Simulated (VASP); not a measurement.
The system is Ag.

```
CELL_PARAMETERS angstrom
4.09000 0.00000 0.00000
0.00000 4.09000 0.00000
0.00000 0.00000 4.09000
ATOMIC_POSITIONS crystal
Ag 0.00000 0.00000 0.00000
Ag 0.00000 0.50000 0.50000
Ag 0.50000 0.00000 0.50000
Ag 0.50000 0.50000 0.00000
```

```yaml
Program: VASP 6.6.1
Task: relaxation of cell and atoms
Functional: PBEsol
Potentials_or_basis: VASP PAW PBE potentials, release 64 (Ag)
Cutoff: 500 eV
k_mesh: 6 × 6 × 6
Occupations: fermi-dirac, width 0.05 eV
Spin: no spin polarisation
```

At the start: pressure -2.9 GPa; volume 17.10 Å³/atom.

Problem. How do energy, volume and symmetry change on relaxing?

Solution. Over 3 steps the energy falls by 4.3 meV/atom and the volume is 16.65 Å³/atom (-2.6 %); space group Fm-3m (No. 225, to 0.1 Å) before and after.

Step by step:
```csv
step,energy change (eV),largest force (eV/Å),pressure (GPa),volume (Å³)
1,0.0000,0.0000,-2.92,68.42
2,-0.0085,0.0000,2.29,65.38
3,-0.0170,0.0000,-0.01,66.61
```

Final structure:
```yaml
crystal:
  lattice:
    - [4.05357, 0.00000, 0.00000]
    - [0.00000, 4.05357, 0.00000]
    - [0.00000, 0.00000, 4.05357]
  atoms:
    - { symbol: Ag, position: [0.00000, 0.00000, 0.00000] }
    - { symbol: Ag, position: [0.00000, 0.50000, 0.50000] }
    - { symbol: Ag, position: [0.50000, 0.00000, 0.50000] }
    - { symbol: Ag, position: [0.50000, 0.50000, 0.00000] }
```

Caveat: the PAW data sets were made with another functional, which shifts forces and pressure a little.

Run time: the PBEsol cell relaxation behind this (4 atoms in its input) took 93 s of wall time on one MPI rank of Intel Xeon 8481C. The command was `mpirun -np 1 vasp_std > vasp.out`. The host was shared with other jobs, which can slow a run.
